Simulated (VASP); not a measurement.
# Nb4H in VASP: relaxation of the atoms with PBE

Aim: the relaxation of the atoms of Nb4H with PBE.

Program: VASP 6.6.1. These are calculated values, not measurements. Logs are shortened: lines on timing, memory, paths and dates and some standing lists are left out, and cuts for length are marked.

**1. The cell of the first run**

The cell holds a slab with vacuum, 5 atoms: a = 2.983 Å, b = 4.218 Å, c = 19.813 Å, α = 90.00°, β = 90.00°, γ = 90.00°.

**2. Relaxation of the atoms, PBE**

INCAR

```
SYSTEM = Nb4H
ALGO = Fast ; DIPOL = 0.5 0.5 0.342
EDIFF = 1E-6 ; EDIFFG = -0.025
ENCUT = 520 ; GGA = PE
IBRION = 2 ; IDIPOL = 3
ISIF = 2 ; ISMEAR = 0
LASPH = .True. ; LCHARG = .False.
LDIPOL = .True. ; LREAL = .False.
LWAVE = .False. ; NELM = 60
NSW = 36 ; PREC = Accurate
SIGMA = 0.1
```

KPOINTS

```
k-points
0
Gamma
  9 6 1
  0 0 0
```

POSCAR

```
Nb4H
1.0
    2.9829001615      0.0000000000      0.0000000000
    0.0000000000      4.2184578637      0.0000000000
    0.0000000000      0.0000000000     19.8127690725
Nb H
4 1
Selective dynamics
Direct
    0.5000000000      0.5000000000      0.2018900026  F F F
    0.0000000000      0.0000000000      0.2771672178  F F F
    0.5000000000      0.5000000000      0.3569599732  F F F
    0.0000000000      0.0000000000      0.4195662425  F F F
    0.3333333333      0.5000000000      0.4526495288  F F T
```

Potentials or basis: VASP PAW PBE potentials, release 64 (Nb_sv, H).

Started as:

```
cat potpaw_PBE.64/Nb_sv/POTCAR potpaw_PBE.64/H/POTCAR > POTCAR
mpirun -np 1 vasp_std > vasp.out
```

OUTCAR:

```text
SYSTEM = Nb4H
   EDIFF = 1E-6
   EDIFFG = -0.025
   ENCUT = 520
   GGA = PE
   IBRION = 2
   ISIF = 2
   ISMEAR = 0
   LASPH = .True.
   LREAL = .False.
   NELM = 60
   NSW = 36
   PREC = Accurate

 ion  position               nearest neighbor table
   1  0.500  0.500  0.202-   2 2.98   2 2.98   2 2.98   2 2.98
   2  0.000  0.000  0.277-   4 2.82   1 2.98   1 2.98   1 2.98   1 2.98   3 3.03   3 3.03   3 3.03
                             3 3.03
   3  0.500  0.500  0.357-   5 1.96   4 2.87   4 2.87   4 2.87   4 2.87   2 3.03   2 3.03   2 3.03
                             2 3.03
   4  0.000  0.000  0.420-   2 2.82   3 2.87   3 2.87   3 2.87   3 2.87
   5  0.333  0.500  0.453-   3 1.96

  LATTYP: Found a simple orthorhombic cell.
 ALAT       =     2.9829001615
 B/A-ratio  =     1.4142135624
 C/A-ratio  =     6.6421160615

  Lattice vectors:

 A1 = (   2.9829001615,   0.0000000000,   0.0000000000)
 A2 = (   0.0000000000,   4.2184578637,   0.0000000000)
 A3 = (   0.0000000000,   0.0000000000,  19.8127690725)

Analysis of symmetry for initial positions (statically):
=====================================================================
 Subroutine PRICEL returns:
 Original cell was already a primitive cell.

 Routine SETGRP: Setting up the symmetry group for a
 simple orthorhombic supercell.

 Subroutine GETGRP returns: Found  2 space group operations
 (whereof  2 operations were pure point group operations)
 out of a pool of  8 trial point group operations.

The static configuration has the point symmetry C_1h.

Analysis of symmetry for dynamics (positions and initial velocities):
=====================================================================
 Subroutine PRICEL returns:
 Original cell was already a primitive cell.

 Routine SETGRP: Setting up the symmetry group for a
 simple orthorhombic supercell.

 Subroutine GETGRP returns: Found  2 space group operations
 (whereof  2 operations were pure point group operations)
 out of a pool of  8 trial point group operations.

The dynamic configuration has the point symmetry C_1h.

Analysis of constrained symmetry for selective dynamics:
=====================================================================
 Subroutine PRICEL returns:
 Original cell was already a primitive cell.

 Routine SETGRP: Setting up the symmetry group for a
 simple orthorhombic supercell.

 Subroutine GETGRP returns: Found  2 space group operations
 (whereof  2 operations were pure point group operations)
 out of a pool of  8 trial point group operations.

The constrained configuration has the point symmetry C_1h.

 Subroutine INISYM returns: Found  2 space group operations
 (whereof  2 operations are pure point group operations),
 and found     1 'primitive' translations

----------------------------------------------------------------------------------------

                                     Primitive cell

  volume of cell :     249.3088

  direct lattice vectors                    reciprocal lattice vectors
     2.982900161  0.000000000  0.000000000     0.335244207  0.000000000  0.000000000
     0.000000000  4.218457864  0.000000000     0.000000000  0.237053452  0.000000000
     0.000000000  0.000000000 19.812769073     0.000000000  0.000000000  0.050472501

  length of vectors
     2.982900161  4.218457864 19.812769073     0.335244207  0.237053452  0.050472501

  position of ions in fractional coordinates (direct lattice)
     0.500000000  0.500000000  0.201890003
     0.000000000  0.000000000  0.277167218
     0.500000000  0.500000000  0.356959973
     0.000000000  0.000000000  0.419566242
     0.333333333  0.500000000  0.452649529

  ion indices of the primitive-cell ions
   primitive index   ion index
                 1           1
[... 33 lines left out ...]
  0.000000  0.000000  0.000000      1.000000
  0.111111  0.000000  0.000000      2.000000
  0.222222  0.000000  0.000000      2.000000
  0.333333  0.000000  0.000000      2.000000
  0.444444  0.000000  0.000000      2.000000
  0.000000  0.166667  0.000000      2.000000
[... 12 lines left out ...]
  0.333333  0.500000  0.000000      2.000000
  0.444444  0.500000  0.000000      2.000000
   k-points           NKPTS =     20   k-points in BZ     NKDIM =     20   number of bands    NBANDS=     31
   number of dos      NEDOS =    301   number of ions     NIONS =      5
   total plane-waves  NPLWV = 115200
   dimension x,y,z NGX =    24 NGY =   32 NGZ =  150
   dimension x,y,z NGXF=    48 NGYF=   64 NGZF=  300
   ions per type =               4   1
   NGX,Y,Z   is equivalent  to a cutoff of  13.38, 12.61, 12.59 a.u.
   NGXF,Y,Z  is equivalent  to a cutoff of  26.75, 25.22, 25.17 a.u.
 SYSTEM =  Nb4H
   PREC   = accura    normal or accurate (medium, high low for compatibility)
   ISTART =      0    job   : 0-new  1-cont  2-samecut
   ICHARG =      2    charge: 1-file 2-atom 10-const
   ISPIN  =      1    spin polarized calculation?
   LNONCOLLINEAR =      F non collinear calculations
   LSORBIT =      F    spin-orbit coupling
   LASPH  =      T    aspherical Exc in radial PAW
   ENCUT  =  520.0 eV  38.22 Ry    6.18 a.u.   5.55  7.84 36.84*2*pi/ulx,y,z
   NELM   =     60;   NELMIN=  2; NELMDL= -5     # of ELM steps
   EDIFF  = 0.1E-05   stopping-criterion for ELM
   LREAL  =      F    real-space projection
   EDIFFG = -.3E-01   stopping-criterion for IOM
   NSW    =     36    number of steps for IOM
   IBRION =      2    ionic relax: 0-MD 1-quasi-New 2-CG
   NFREE  =      1    steps in history (QN), initial steepest desc. (CG)
   ISIF   =      2    stress and relaxation
   ISYM   =      2    0-nonsym 1-usesym 2-fastsym
   POTIM  = 0.5000    time-step for ionic-motion
   TEBEG  =    0.0;   TEEND  =   0.0 temperature during run
   PSTRESS=    0.0 pullay stress
   NELECT =      53.0000    total number of electrons
   NUPDOWN=      -1.0000    fix difference up-down
   EMIN   =  10.00;   EMAX   =-10.00  energy-range for DOS
   EFERMI =   0.00;   METHOD = LEGACY
   ISMEAR =     0;   SIGMA  =   0.10  broadening in eV -4-tet -1-fermi 0-gaus
   EFERMI_NEDOS =   21; number of points for ismear=-14 and -15
   IALGO  =     68    algorithm
   IMIX   =      4    mixing-type and parameters
     AMIX     =   0.40;   BMIX     =  1.00
     AMIX_MAG =   1.60;   BMIX_MAG =  1.00
  volume/ion in A,a.u.               =      49.86       336.48
  Fermi-wavevector in a.u.,A,eV,Ry     =   0.977059  1.846374 12.988732  0.954645
  Thomas-Fermi vector in A             =   2.107727
   LORBIT       =      0    0 simple, 1 ext, 2 COOP (PROOUT), +10 PAW based schemes
   GGA     = PE    functional components
   LHFCALC =     F    Hartree Fock is set to
   AEXX    =    0.0000 exact exchange contribution
   IVDW    =     0    specifies the selected vdW correction
   LEPSILON=     F    determine dielectric tensor
   LRPA    =     F    only Hartree local field effects (RPA)
 conjugate gradient relaxation of ions
 non-spin polarized calculation
 RMM-DIIS sequential band-by-band and
 Gauss-broadening in eV      SIGMA  =   0.10
  energy-cutoff  :      520.00
  volume of cell :      249.31
 maximum number of plane-waves:      6753
 NGX is ok and might be reduce to    24

 dipolmoment           0.000000      0.000000     -0.223132 electrons x Angstroem

--------------------------------------- Ionic step        1  -------------------------------------------

 number of electron      53.0000005 magnetization

 Free energy of the ion-electron system (eV)
  ---------------------------------------------------
  ext. energy  EPLUGINS =         0.00000000
  ---------------------------------------------------
  free energy    TOTEN  =       -39.82085806 eV

  energy without entropy =      -39.79077859  energy(sigma->0) =      -39.80581833

------------------------ aborting loop EDIFF was not reached (unconverged)  ----------------------------

  FORCE on cell =-STRESS in cart. coord.  units (eV):
  Direction    XX          YY          ZZ          XY          YZ          ZX
  --------------------------------------------------------------------------------------
  -------------------------------------------------------------------------------------
  Total       -5.3218435     -5.9947819     -1.9513681      0.0000000      0.0000000      0.5712552
  in kB      -34.2007062    -38.5253291    -12.5404228      0.0000000      0.0000000      3.6711585
  external PRESSURE =     -28.4221527 kB  Pullay stress =       0.0000000 kB
[... 106 lines left out ...]
 number of electron      53.0000005 magnetization

------------------------ aborting loop because EDIFF is reached ----------------------------------------

 vacuum level on the upper side and lower side of the slab       (xc-potential included)         0.022        -0.036

  FORCE on cell =-STRESS in cart. coord.  units (eV):
  Direction    XX          YY          ZZ          XY          YZ          ZX
  --------------------------------------------------------------------------------------
  -------------------------------------------------------------------------------------
  Total       -5.2865280     -5.8677090     -1.3929986      0.0000000      0.0000000      0.4826560
  in kB      -33.9737519    -37.7086980     -8.9520740      0.0000000      0.0000000      3.1017779
  external PRESSURE =     -26.8781746 kB  Pullay stress =       0.0000000 kB
[... 26 lines left out ...]
--------------------------------------- Ionic step        5  -------------------------------------------

 number of electron      53.0000006 magnetization

 dipolmoment           0.000000      0.000000      0.005236 electrons x Angstroem

 Free energy of the ion-electron system (eV)
  ---------------------------------------------------
  ext. energy  EPLUGINS =         0.00000000
  ---------------------------------------------------
  free energy    TOTEN  =       -39.82320658 eV

  energy without entropy =      -39.79328858  energy(sigma->0) =      -39.80824758

 E-fermi :   0.9539     XC(G=0):  -4.9055

 val. band max:        0.9315731624   @ k =   0.1111   0.5000   0.0000
 cond. band min:       0.9815398596   @ k =   0.0000   0.5000   0.0000
 fundamental gap:      0.0499666972
 Fermi energy:         0.9539213400

 k-point     1 :       0.0000    0.0000    0.0000
  band No.  band energies     occupation
      1     -54.0438      2.00000
      2     -54.0081      2.00000
      3     -53.7559      2.00000
      4     -53.5521      2.00000
      5     -30.4126      2.00000
      6     -30.3031      2.00000
[... 669 lines left out ...]
     30       2.1000      0.00000
     31       2.4148      0.00000

------------------------ aborting loop because EDIFF is reached ----------------------------------------

 vacuum level on the upper side and lower side of the slab       (xc-potential included)        -0.163        -0.254

  FORCE on cell =-STRESS in cart. coord.  units (eV):
  Direction    XX          YY          ZZ          XY          YZ          ZX
  --------------------------------------------------------------------------------------
  -------------------------------------------------------------------------------------
  Total       -5.2995246     -5.9146075     -1.5865844      0.0000000      0.0000000      0.5224116
  in kB      -34.0572738    -38.0100901    -10.1961483      0.0000000      0.0000000      3.3572662
  external PRESSURE =     -27.4211707 kB  Pullay stress =       0.0000000 kB
[... 20 lines left out ...]
  FREE ENERGIE OF THE ION-ELECTRON SYSTEM (eV)
  ---------------------------------------------------
  free  energy   TOTEN  =       -39.8232065824 eV

  energy  without entropy=      -39.7932885805  energy(sigma->0) =      -39.80824758

 reached required accuracy - stopping structural energy minimisation

 vacuum level on the upper side and lower side of the slab         4.416         4.326
```

It took 24 min on 1 thread of Oxide Virtual Turin-like, shared host; peak memory 0.38 GiB.

What came out:

| Quantity | Value |
| --- | --- |
| Free energy | -39.8232 eV |
| Energy gained by relaxing | 0.5 meV/atom |
| Ionic steps | 5 |
| Band gap on the k mesh | zero (an odd number of electrons rules out a gap without spin polarisation) |

Step by step:
```
step  energy change (eV)  largest force on free atoms (eV/Å)  pressure (GPa)
   1              0.0000                              0.1585           -2.84
   2             -0.0011                              0.1187           -2.80
   3             -0.0022                              0.0451           -2.76
   4             -0.0013                              0.1130           -2.69
   5             -0.0023                              0.0035           -2.74
```

Final structure:
```
Nb H
1.0
     2.98290    0.00000    0.00000
     0.00000    4.21846    0.00000
     0.00000    0.00000   19.81277
Nb H
4 1
Direct
  0.50000 0.50000 0.20189
  0.00000 0.00000 0.27717
  0.50000 0.50000 0.35696
  0.00000 0.00000 0.41957
  0.33333 0.50000 0.45122
```

Levels at points of the mesh, in eV from the Fermi level:
| k point | band 24 | band 25 | band 26 | band 27 | band 28 | band 29 | band 30 | band 31 |
| --- | --- | --- | --- | --- | --- | --- | --- | --- |
| (0.00, 0.00, 0.00) | -0.54 | -0.49 | -0.27 | 0.22 | 0.28 | 0.42 | 0.95 | 1.46 |
| (0.00, 0.50, 0.00) | -0.48 | -0.19 | 0.03 | 0.25 | 0.40 | 0.41 | 0.51 | 1.35 |

The gap in the log of VASP goes by the Fermi energy; the results here count the filled bands.